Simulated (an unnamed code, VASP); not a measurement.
## ZnS in VASP and in the unnamed code

```xyz
6
Lattice="2.7046 -2.7046 0.0000 2.7046 0.0000 -2.7046 8.1140 4.0570 4.0570" Properties=species:S:1:pos:R:3 pbc="T T T"
Zn    4.2825   -1.1268   -1.1268
Zn    4.2825    4.2825    4.2825
Zn    4.2825    1.5779    1.5779
S     8.3395    2.9302    2.9302
S     8.3395    0.2256    0.2256
S     2.9302    0.2256    0.2256
```

Alike in both runs: task single point; functional PBE; k mesh 8 × 8 × 3; occupations gaussian, width 0.05 eV; no spin polarisation.

|  | VASP | unnamed code |
| --- | --- | --- |
| version | VASP 6.6.1 | unnamed code |
| potentials or method | VASP PAW PBE potentials, release 64 (Zn, S) | scalar-relativistic, plane waves, PAW |
| plane-wave cutoff (eV) | 520 | 420 |
| valence electrons in the cell | 54 | 54 |

|  | VASP | unnamed code | unnamed code less VASP |
| --- | --- | --- | --- |
| gap on the k mesh at the Fermi level (eV) | 1.34 | 1.34 | -0.003 |
| least direct gap on the mesh (eV) | 1.34 | 1.34 | -0.003 |
| pressure (GPa) | 0.8 | 0.6 | -0.13 |
| traceless stress, the component that is largest in VASP (GPa) | 2.08 | 2.09 | +0.004 |
| rms of the force components (eV/Å) | 0.130 | 0.127 | -0.0024 |

Atom by atom the forces differ by 0.004 eV/Å (rms over components). With one functional, cell and mesh, what is left measures potentials, basis and numerics.

How long it took:

- unnamed code: 11 s of wall time on 2 threads of an Intel Xeon Platinum 8259CL (Skylake/Cascade Lake), started by `dft run input.yaml --threads 2 --pin off --max-ram 5120MiB --backend cpu --events-out ev --progress --plain --runs-dir out`.

Each time is that of a single run on a shared host, so it is rough. A time includes anything else that the run computed. The unnamed code was a development build.
